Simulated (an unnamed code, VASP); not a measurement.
La3N2: VASP beside the unnamed code

```
La N
1.0
     3.07695   -5.65346    0.00000
     3.07695    5.65346    0.00000
     0.00000    0.00000    3.73942
La N
3 2
Direct
  0.35251 0.64749 0.50000
  0.64749 0.35251 0.50000
  0.00000 0.00000 0.00000
  0.38838 0.38838 0.00000
  0.61162 0.61162 0.00000
```

Alike in both runs: functional PBE; k mesh 8 × 8 × 10; occupations gaussian, width 0.1 eV; no spin polarisation.

The unnamed code relaxed the structure, and its values are those at the end. VASP's run is a single point on that final structure, the one shown.

|  | VASP | unnamed code |
| --- | --- | --- |
| version | VASP 6.6.1 | unnamed code |
| potentials or method | VASP PAW PBE potentials, release 64 (La, N) | scalar-relativistic, plane waves, PAW |
| plane-wave cutoff (eV) | 520 | 420 |
| valence electrons in the cell | 43 | 43 |

```csv
,VASP,unnamed code,unnamed code less VASP
gap on the k mesh at the Fermi level (eV),none,none,-
pressure (GPa),-0.1,0.0,+0.04
rms of the force components (eV/Å),0.050,0.002,-0.0478
```

A gap of «none» marks a metal or a gap that the smearing closes.

Neither program's run includes spin-orbit coupling.

Run times:

|  | VASP | unnamed code |
| --- | --- | --- |
| wall time | not given | 85 s |
| run on | 1 core | 1 thread |
| processor | Intel Xeon 6975P-C (Granite Rapids) | Intel Xeon 6975P-C (Granite Rapids) |
| launch command | `mpirun -np 1 vasp_std > vasp.out` | `dft run input.yaml --threads 1 --pin off --max-ram 2560MiB --backend cpu --events-out ev --progress --plain --runs-dir out` |

Each run was timed once on a shared host, so it is rough. The unnamed code's time covers its whole relaxation, of 5 steps. The unnamed code was a development build.
